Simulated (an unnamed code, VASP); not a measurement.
**Two plane-wave programs on KCl**

```
K Cl
1.0
     0.00000    3.12128    3.12128
     3.12128    0.00000    3.12128
     3.12128    3.12128    0.00000
K Cl
1 1
Direct
  0.00000 0.00000 0.00000
  0.50000 0.50000 0.50000
```

Alike in both runs: functional PBEsol; k mesh 14 × 14 × 14; occupations fermi-dirac, width 0.1 eV; no spin polarisation.

The unnamed code relaxed the structure, and its values are those at the end. VASP's run is a single point on that final structure, the one shown.

|  | VASP | unnamed code |
| --- | --- | --- |
| version | VASP 6.6.1 | unnamed code |
| potentials or method | VASP PAW PBE potentials, release 64 (K_sv, Cl) | PAW with the unnamed code's default frozen-core files, scalar-relativistic |
| plane-wave cutoff (eV) | 520 | 420 |
| valence electrons in the cell | 16 | 16 |

|  | VASP | unnamed code | unnamed code less VASP |
| --- | --- | --- | --- |
| pressure (GPa) | 0.1 | 0.0 | -0.04 |

VASP's potentials were made for PBE, not for PBEsol.

Cost of the runs:

|  | unnamed code | VASP |
| --- | --- | --- |
| wall time | 12 s | not given |
| run on | 1 thread | 1 core |
| processor | Arm Neoverse V2 | virtual AMD Turin |
| launch command | `dft run input.yaml --threads 1 --pin off --max-ram 2560MiB --backend cpu --events-out ev --progress --plain --runs-dir out` | `mpirun -np 1 vasp_std > vasp.out` |

Each time is that of a single run on a host shared with other jobs, which can slow it. The unnamed code's time covers its whole relaxation, of 4 steps. The unnamed code was a development build.
